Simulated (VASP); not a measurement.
# NaHF2 (R-3m) in VASP: a series of runs

Runs on NaHF2. Level: LDA. Tasks: single point.

All numbers are computed with VASP 6.6.1; they aren't measurements. Logs are shortened: lines on timing, memory, paths and dates and some standing lists are left out, and cuts for length are marked.

## 1. The cell of the first run

It takes space group R-3m (No. 166, trigonal). Conventional cell: a = 3.395 Å, b = 3.395 Å, c = 13.712 Å, α = 90.00°, β = 90.00°, γ = 120.00°. Within 3.1 Å of Na (site symmetry -3m) lie 6 F at 2.27 Å and 6 H at 3.01 Å. H (site symmetry -3m) has 2 F at 1.14 Å within 1.5 Å. F (site symmetry 3m) has 1 H at 1.14 Å within 1.5 Å.

## 2. Single point, LDA

INCAR

```
PREC = Accurate
ENCUT = 520
EDIFF = 1E-6
ISMEAR = -1
SIGMA = 0.03
LREAL = False
LASPH = True
NELM = 60
ALGO = Normal
ISIF = 2
LWAVE = False
LCHARG = False
GGA = CA
NBANDS = 19
```

KPOINTS

```
regular mesh
0
Gamma
  7 7 7
```

POSCAR

```
NaHF2
1.0
    1.6972920983      0.9799320498      4.5708320076
   -1.6972920983      0.9799320498      4.5708320076
    0.0000000000     -1.9598640997      4.5708320076
Na H F
1 1 2
Direct
    0.0000000000      0.0000000000      0.0000000000
    0.5000000000      0.5000000000      0.5000000000
    0.5829188200      0.5829188200      0.5829188200
    0.4170811800      0.4170811800      0.4170811800
```

Potentials or basis: VASP PAW LDA potentials, release 64 (Na_pv, H, F).

Command:

```
> cat potpaw_LDA.64/Na_pv/POTCAR potpaw_LDA.64/H/POTCAR potpaw_LDA.64/F/POTCAR > POTCAR
> mpirun -np 1 vasp_std > vasp.out
```

OUTCAR:

```text
PREC = Accurate
   ENCUT = 520
   EDIFF = 1E-6
   ISMEAR = -1
   LREAL = False
   LASPH = True
   NELM = 60
   ISIF = 2
   GGA = CA

 ion  position               nearest neighbor table
   1  0.000  0.000  0.000-   3 2.27   4 2.27   3 2.27   3 2.27   4 2.27   4 2.27
   2  0.500  0.500  0.500-   3 1.14   4 1.14
   3  0.583  0.583  0.583-   2 1.14   1 2.27   1 2.27   1 2.27
   4  0.417  0.417  0.417-   2 1.14   1 2.27   1 2.27   1 2.27

  LATTYP: Found a trigonal (rhomboedric) cell.
 ALAT       =     4.9732858887
 COS(alpha) =     0.7670534280

  Lattice vectors:

 A1 = (   1.6972920983,   0.9799320498,   4.5708320076)
 A2 = (  -1.6972920983,   0.9799320498,   4.5708320076)
 A3 = (   0.0000000000,  -1.9598640997,   4.5708320076)

Analysis of symmetry for initial positions (statically):
=====================================================================
 Subroutine PRICEL returns:
 Original cell was already a primitive cell.

 Routine SETGRP: Setting up the symmetry group for a
 trigonal (rhombohedral) supercell.

 Subroutine GETGRP returns: Found 12 space group operations
 (whereof 12 operations were pure point group operations)
 out of a pool of 12 trial point group operations.

The static configuration has the point symmetry D_3d.

Analysis of symmetry for dynamics (positions and initial velocities):
=====================================================================
 Subroutine PRICEL returns:
 Original cell was already a primitive cell.

 Routine SETGRP: Setting up the symmetry group for a
 trigonal (rhombohedral) supercell.

 Subroutine GETGRP returns: Found 12 space group operations
 (whereof 12 operations were pure point group operations)
 out of a pool of 12 trial point group operations.

The dynamic configuration has the point symmetry D_3d.

 Subroutine INISYM returns: Found 12 space group operations
 (whereof 12 operations are pure point group operations),
 and found     1 'primitive' translations

----------------------------------------------------------------------------------------

                                     Primitive cell

  volume of cell :      45.6141

  direct lattice vectors                    reciprocal lattice vectors
     1.697292098  0.979932050  4.570832008     0.294586890  0.170079820  0.072926183
    -1.697292098  0.979932050  4.570832008    -0.294586890  0.170079820  0.072926183
     0.000000000 -1.959864100  4.570832008     0.000000000 -0.340159640  0.072926183

  length of vectors
     4.973285889  4.973285889  4.973285889     0.347889076  0.347889076  0.347889076

  position of ions in fractional coordinates (direct lattice)
     0.000000000  0.000000000  0.000000000
     0.500000000  0.500000000  0.500000000
     0.582918820  0.582918820  0.582918820
     0.417081180  0.417081180  0.417081180

  ion indices of the primitive-cell ions
   primitive index   ion index
                 1           1
                 2           2
                 3           3
                 4           4

----------------------------------------------------------------------------------------

 KPOINTS: regular mesh

Automatic generation of k-mesh.
 Grid dimensions read from file:
 generate k-points for:    7    7    7

 Generating k-lattice:

  Cartesian coordinates                     Fractional coordinates (reciprocal lattice)
     0.042083841  0.024297117  0.010418026     0.142857143 -0.000000000 -0.000000000
    -0.042083841  0.024297117  0.010418026    -0.000000000  0.142857143 -0.000000000
     0.000000000 -0.048594234  0.010418026     0.000000000  0.000000000  0.142857143

  Length of vectors
     0.049698439  0.049698439  0.049698439

  Shift w.r.t. Gamma in fractional coordinates (k-lattice)
     0.000000000  0.000000000  0.000000000

 Subroutine IBZKPT returns following result:
 ===========================================

 Found     44 irreducible k-points:

 Following reciprocal coordinates:
            Coordinates               Weight
  0.000000  0.000000  0.000000      1.000000
  0.142857  0.000000 -0.000000      6.000000
  0.285714 -0.000000 -0.000000      6.000000
  0.428571 -0.000000  0.000000      6.000000
  0.142857  0.142857 -0.000000      6.000000
  0.285714  0.142857 -0.000000     12.000000
[... 16 lines left out ...]
  0.285714  0.285714  0.142857      6.000000
  0.428571  0.285714  0.142857     12.000000
 [... further k-points ...]
   k-points           NKPTS =     44   k-points in BZ     NKDIM =     44   number of bands    NBANDS=     19
   number of dos      NEDOS =    301   number of ions     NIONS =      4
   total plane-waves  NPLWV =  64000
   dimension x,y,z NGX =    40 NGY =   40 NGZ =   40
   dimension x,y,z NGXF=    80 NGYF=   80 NGZF=   80
   ions per type =               1   1   2
   NGX,Y,Z   is equivalent  to a cutoff of  13.37, 13.37, 13.37 a.u.
   NGXF,Y,Z  is equivalent  to a cutoff of  26.74, 26.74, 26.74 a.u.
 SYSTEM =  unknown system
   PREC   = accura    normal or accurate (medium, high low for compatibility)
   ISTART =      0    job   : 0-new  1-cont  2-samecut
   ICHARG =      2    charge: 1-file 2-atom 10-const
   ISPIN  =      1    spin polarized calculation?
   LNONCOLLINEAR =      F non collinear calculations
   LSORBIT =      F    spin-orbit coupling
   LASPH  =      T    aspherical Exc in radial PAW
   ENCUT  =  520.0 eV  38.22 Ry    6.18 a.u.   9.25  9.25  9.25*2*pi/ulx,y,z
   NELM   =     60;   NELMIN=  2; NELMDL= -5     # of ELM steps
   EDIFF  = 0.1E-05   stopping-criterion for ELM
   LREAL  =      F    real-space projection
   EDIFFG = 0.1E-04   stopping-criterion for IOM
   NSW    =      0    number of steps for IOM
   IBRION =     -1    ionic relax: 0-MD 1-quasi-New 2-CG
   NFREE  =      0    steps in history (QN), initial steepest desc. (CG)
   ISIF   =      2    stress and relaxation
   ISYM   =      2    0-nonsym 1-usesym 2-fastsym
   POTIM  = 0.5000    time-step for ionic-motion
   TEBEG  =    0.0;   TEEND  =   0.0 temperature during run
   PSTRESS=    0.0 pullay stress
   NELECT =      22.0000    total number of electrons
   NUPDOWN=      -1.0000    fix difference up-down
   EMIN   =  10.00;   EMAX   =-10.00  energy-range for DOS
   EFERMI =   0.00;   METHOD = LEGACY
   ISMEAR =    -1;   SIGMA  =   0.03  broadening in eV -4-tet -1-fermi 0-gaus
   EFERMI_NEDOS =   21; number of points for ismear=-14 and -15
   IALGO  =     38    algorithm
   IMIX   =      4    mixing-type and parameters
     AMIX     =   0.40;   BMIX     =  1.00
     AMIX_MAG =   1.60;   BMIX_MAG =  1.00
  volume/ion in A,a.u.               =      11.40        76.95
  Fermi-wavevector in a.u.,A,eV,Ry     =   1.283855  2.426134 22.426267  1.648284
  Thomas-Fermi vector in A             =   2.416083
   LORBIT       =      0    0 simple, 1 ext, 2 COOP (PROOUT), +10 PAW based schemes
   GGA     = CA    functional components
   LHFCALC =     F    Hartree Fock is set to
   AEXX    =    0.0000 exact exchange contribution
   IVDW    =     0    specifies the selected vdW correction
   LEPSILON=     F    determine dielectric tensor
   LRPA    =     F    only Hartree local field effects (RPA)
 non-spin polarized calculation
  energy-cutoff  :      520.00
  volume of cell :       45.61
 maximum number of plane-waves:      1262
 NGX is ok and might be reduce to    40

 number of electron      22.0000003 magnetization

 Free energy of the ion-electron system (eV)
  ---------------------------------------------------
  ext. energy  EPLUGINS =         0.00000000
  ---------------------------------------------------
  free energy    TOTEN  =       -18.76905063 eV

  energy without entropy =      -18.76905063  energy(sigma->0) =      -18.76905063

 E-fermi :  -3.3586     XC(G=0):  -9.0481

 val. band max:       -4.0811137048   @ k =   0.4286   0.4286   0.4286
 cond. band min:       2.6637889052   @ k =   0.0000   0.0000   0.0000
 fundamental gap:      6.7449026100
 Fermi energy:        -3.3586353649

 k-point     1 :       0.0000    0.0000    0.0000
  band No.  band energies     occupation
      1     -24.2768      2.00000
      2     -23.2109      2.00000
      3     -22.2122      2.00000
      4     -22.2122      2.00000
      5     -21.9056      2.00000
      6      -9.1135      2.00000
[... 11 lines left out ...]
     18      17.2760      0.00000
     19      17.2760      0.00000

 k-point     2 :       0.1429    0.0000   -0.0000
  band No.  band energies     occupation
      1     -24.2821      2.00000
      2     -23.1636      2.00000
      3     -22.2167      2.00000
      4     -22.1947      2.00000
      5     -21.9535      2.00000
      6      -9.0366      2.00000
[... 11 lines left out ...]
     18      15.8314      0.00000
     19      16.8490      0.00000

 k-point     3 :       0.2857   -0.0000   -0.0000
  band No.  band energies     occupation
      1     -24.2939      2.00000
      2     -23.0404      2.00000
      3     -22.2267      2.00000
      4     -22.1665      2.00000
      5     -22.0675      2.00000
      6      -8.8579      2.00000
[... 11 lines left out ...]
     18      15.3698      0.00000
     19      16.3042      0.00000

 k-point     4 :       0.4286   -0.0000    0.0000
  band No.  band energies     occupation
      1     -24.3033      2.00000
      2     -22.9102      2.00000
      3     -22.2390      2.00000
      4     -22.2348      2.00000
      5     -22.0956      2.00000
      6      -8.7067      2.00000
[... 407 lines left out ...]
     18      15.3494      0.00000
     19      16.5641      0.00000

 k-point    23 :       0.2857    0.2857    0.1429
  band No.  band energies     occupation
      1     -24.2579      2.00000
      2     -23.1666      2.00000
      3     -22.2168      2.00000
      4     -22.1890      2.00000
      5     -22.0013      2.00000
      6      -8.7938      2.00000
[... 11 lines left out ...]
     18      15.3076      0.00000
     19      17.5812      0.00000

 k-point    24 :       0.4286    0.2857    0.1429
  band No.  band energies     occupation
      1     -24.2327      2.00000
      2     -23.1649      2.00000
      3     -22.2300      2.00000
      4     -22.1606      2.00000
      5     -22.0297      2.00000
      6      -8.6635      2.00000
[... 11 lines left out ...]
     18      15.5449      0.00000
     19      16.5081      0.00000

 [... further k-points ...]
[... 5 lines left out ...]
  --------------------------------------------------------------------------------------
  -------------------------------------------------------------------------------------
  Total       -0.4981497     -0.4981497     -0.1861401     -0.0000000      0.0000000     -0.0000000
  in kB      -17.4973154    -17.4973154     -6.5380994     -0.0000000      0.0000000     -0.0000000
  external PRESSURE =     -13.8442434 kB  Pullay stress =       0.0000000 kB

 VOLUME and BASIS-vectors are now :
 -----------------------------------------------------------------------------
  energy-cutoff  :      520.00
  volume of cell :       45.61
      direct lattice vectors                 reciprocal lattice vectors
     1.697292098  0.979932050  4.570832008     0.294586890  0.170079820  0.072926183
    -1.697292098  0.979932050  4.570832008    -0.294586890  0.170079820  0.072926183
     0.000000000 -1.959864100  4.570832008     0.000000000 -0.340159640  0.072926183

 POSITION                                       TOTAL-FORCE (eV/Angst)
 -----------------------------------------------------------------------------------
      0.00000      0.00000      0.00000        -0.000000     -0.000000      0.000000
      0.00000     -0.00000      6.85625         0.000000     -0.000000      0.000000
      0.00000     -0.00000      7.99327         0.000000     -0.000000      0.230508
      0.00000     -0.00000      5.71922         0.000000      0.000000     -0.230508
 -----------------------------------------------------------------------------------
    total drift:                                0.000000     -0.000000     -0.000000

  FREE ENERGIE OF THE ION-ELECTRON SYSTEM (eV)
  ---------------------------------------------------
  free  energy   TOTEN  =       -18.7690506348 eV

  energy  without entropy=      -18.7690506348  energy(sigma->0) =      -18.76905063
```

It took 60 s on 1 thread of Intel Xeon Platinum 8488C (Sapphire Rapids), shared host; peak memory 0.2 GiB.

What came out:

```yaml
Free_energy: -18.7691 eV
Pressure: -1.4 GPa
Largest_force: 0.231 eV/Å
Band_gap_on_the_k_mesh: 6.74 eV (least direct gap 6.94 eV)
```

Forces on the atoms (eV/Å):
```
Na   0.000  0.000  0.000
H    0.000  0.000  0.000
F    0.000  0.000  0.231
F    0.000  0.000 -0.231
```

## 3. Single point, LDA

INCAR

```
PREC = Accurate
ENCUT = 520
EDIFF = 1E-7
ISMEAR = -1
SIGMA = 0.03
LREAL = False
LASPH = True
NELM = 100
ALGO = Normal
ISIF = 2
LWAVE = False
LCHARG = False
NBANDS = 19
```

KPOINTS is that of step 2.

POSCAR is that of step 2.

Potentials or basis: VASP PAW LDA potentials, release 64 (Na_pv, H, F).

Command:

```
> cat potpaw_LDA.64/Na_pv/POTCAR potpaw_LDA.64/H/POTCAR potpaw_LDA.64/F/POTCAR > POTCAR
> mpirun -np 1 vasp_std > vasp.out
```

OUTCAR:

```text
PREC = Accurate
   ENCUT = 520
   EDIFF = 1E-7
   ISMEAR = -1
   LREAL = False
   LASPH = True
   NELM = 100
   ISIF = 2

 ion  position               nearest neighbor table
   1  0.000  0.000  0.000-   3 2.27   4 2.27   3 2.27   3 2.27   4 2.27   4 2.27
   2  0.500  0.500  0.500-   3 1.14   4 1.14
   3  0.583  0.583  0.583-   2 1.14   1 2.27   1 2.27   1 2.27
   4  0.417  0.417  0.417-   2 1.14   1 2.27   1 2.27   1 2.27

  LATTYP: Found a trigonal (rhomboedric) cell.
 ALAT       =     4.9732858887
 COS(alpha) =     0.7670534280

  Lattice vectors:

 A1 = (   1.6972920983,   0.9799320498,   4.5708320076)
 A2 = (  -1.6972920983,   0.9799320498,   4.5708320076)
 A3 = (   0.0000000000,  -1.9598640997,   4.5708320076)

Analysis of symmetry for initial positions (statically):
=====================================================================
 Subroutine PRICEL returns:
 Original cell was already a primitive cell.

 Routine SETGRP: Setting up the symmetry group for a
 trigonal (rhombohedral) supercell.

 Subroutine GETGRP returns: Found 12 space group operations
[... 164 lines left out ...]
  ---------------------------------------------------
  free energy    TOTEN  =       -18.76905051 eV

  energy without entropy =      -18.76905051  energy(sigma->0) =      -18.76905051

 E-fermi :  -3.3586     XC(G=0):  -9.0480

 val. band max:       -4.0812963051   @ k =   0.4286   0.4286   0.4286
 cond. band min:       2.6638166413   @ k =   0.0000   0.0000   0.0000
 fundamental gap:      6.7451129464
 Fermi energy:        -3.3586218975

 k-point     1 :       0.0000    0.0000    0.0000
  band No.  band energies     occupation
      1     -24.2769      2.00000
      2     -23.2110      2.00000
      3     -22.2119      2.00000
      4     -22.2119      2.00000
      5     -21.9055      2.00000
      6      -9.1136      2.00000
[... 505 lines left out ...]
      6      -8.6636      2.00000
[... 11 lines left out ...]
     18      15.5451      0.00000
     19      16.5082      0.00000

 [... further k-points ...]
[... 5 lines left out ...]
  --------------------------------------------------------------------------------------
  -------------------------------------------------------------------------------------
  Total       -0.4858685     -0.4858685     -0.1766780      0.0000000      0.0000000     -0.0000000
  in kB      -17.0659405    -17.0659405     -6.2057456      0.0000000      0.0000000     -0.0000000
  external PRESSURE =     -13.4458755 kB  Pullay stress =       0.0000000 kB

 VOLUME and BASIS-vectors are now :
 -----------------------------------------------------------------------------
  energy-cutoff  :      520.00
  volume of cell :       45.61
      direct lattice vectors                 reciprocal lattice vectors
     1.697292098  0.979932050  4.570832008     0.294586890  0.170079820  0.072926183
    -1.697292098  0.979932050  4.570832008    -0.294586890  0.170079820  0.072926183
     0.000000000 -1.959864100  4.570832008     0.000000000 -0.340159640  0.072926183

 POSITION                                       TOTAL-FORCE (eV/Angst)
 -----------------------------------------------------------------------------------
      0.00000      0.00000      0.00000        -0.000000      0.000000      0.000000
      0.00000     -0.00000      6.85625         0.000000      0.000000     -0.000000
      0.00000     -0.00000      7.99327        -0.000000     -0.000000      0.229965
      0.00000     -0.00000      5.71922        -0.000000      0.000000     -0.229965
 -----------------------------------------------------------------------------------
    total drift:                                0.000000     -0.000000     -0.000000

  FREE ENERGIE OF THE ION-ELECTRON SYSTEM (eV)
  ---------------------------------------------------
  free  energy   TOTEN  =       -18.7690505102 eV

  energy  without entropy=      -18.7690505102  energy(sigma->0) =      -18.76905051
```

stdout:

```text
POSCAR found type information on POSCAR NaH F
 POSCAR found :  3 types and       4 ions
 scaLAPACK will be used
 LDA part: xc-table for (Slater(with rela. corr.)+CA(PZ))
 , standard interpolation
 POSCAR, INCAR and KPOINTS ok, starting setup
 FFT: planning ... GRIDC
 FFT: planning ... GRID_SOFT
 FFT: planning ... GRID
 WAVECAR not read
 entering main loop
```

It took 67 s on 1 thread of Intel Xeon Platinum 8488C (Sapphire Rapids), shared host; peak memory 0.19 GiB.

What came out:

```
Free energy            : -18.7691 eV
Pressure               : -1.3 GPa
Largest force          : 0.230 eV/Å
Band gap on the k mesh : 6.75 eV (least direct gap 6.94 eV)
```

Forces in eV/Å, atoms in the order of the input:
```
Na   0.000  0.000  0.000
H    0.000  0.000  0.000
F    0.000  0.000  0.230
F    0.000  0.000 -0.230
```

Stress tensor (GPa, compression positive):
```
-1.71  0.00  0.00
 0.00 -1.71  0.00
 0.00  0.00 -0.62
```

A k mesh can miss the band edges.
